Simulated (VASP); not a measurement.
TmGa3Hg3As2N4: single point with PBE

The system is TmGa3Hg3As2N4.

```
Tm Ga Hg As N
1.0
     3.07945    0.00000    0.00000
     0.00000    4.11233    0.00000
     0.00000    0.00000   22.84594
Tm Ga Hg As N
1 3 3 2 4
Direct
  0.00000 0.00000 0.03091
  0.00000 0.00000 0.16161
  0.00000 0.00000 0.27575
  0.00000 0.00000 0.72785
  0.00000 0.00000 0.39468
  0.00000 0.00000 0.51921
  0.00000 0.00000 0.89705
  0.00000 0.50000 0.64466
  0.00000 0.50000 0.79536
  0.00000 0.50000 0.07123
  0.00000 0.50000 0.25416
  0.00000 0.50000 0.56948
  0.00000 0.50000 0.01521
```

- Program: VASP 6.6.1
- Task: single point
- Functional: PBE
- Potentials or basis: VASP PAW PBE potentials, release 64 (Tm, Ga_d, Hg, As, N)
- Cutoff: 520 eV
- k mesh: 5 × 3 × 1
- Occupations: gaussian, width 0.15 eV
- Spin: no spin polarisation

| Property | Result |
| --- | --- |
| Pressure | 0.4 GPa |
| Largest force | 1.482 eV/Å |
| Band gap on the k mesh | zero (band 64 reaches 2.30 eV, above the bottom of band 65 at 2.12 eV) |

Forces in eV/Å, atoms in the order of the input:
```
Tm   0.000  0.000  1.114
Ga   0.000  0.000  0.010
Ga   0.000  0.000  0.067
Ga   0.000  0.000  0.048
Hg   0.000  0.000  0.000
Hg   0.000  0.000 -0.002
Hg   0.000  0.000 -0.081
As   0.000  0.000  0.291
As   0.000  0.000 -0.033
N    0.000  0.000 -1.482
N    0.000  0.000 -0.211
N    0.000  0.000 -0.316
N    0.000  0.000  0.597
```

Stress tensor (GPa, compression positive):
```
 0.31  0.00  0.00
 0.00  0.84  0.00
 0.00  0.00 -0.05
```

Levels at points of the mesh, in eV from the Fermi level:
```
           k point  band 60  band 61  band 62  band 63  band 64  band 65  band 66  band 67  band 68  band 69
(0.00, 0.00, 0.00)    -0.29    -0.25    -0.23    -0.14    -0.10    -0.02     0.21     0.39     1.17     1.72
```

It took 24 min on 1 thread of Intel(R) Xeon(R) Platinum 8259CL CPU @ 2.50GHz (Skylake/Cascade Lake), with other jobs on the host, peak memory 0.46 GiB.

Caveat: the k points lie up to 0.51 Å⁻¹ apart; spin-orbit coupling is left out, which moves the levels of the heavy elements; the run has no spin polarisation; without U or exact exchange the f levels are misplaced, which can close gaps and shift moments and volumes; forces of over 1 eV/Å act on the atoms, so gaps and moduli don't describe the material at rest. Spin polarisation is off, so any magnetic state and its effect on volume and gap are missing.
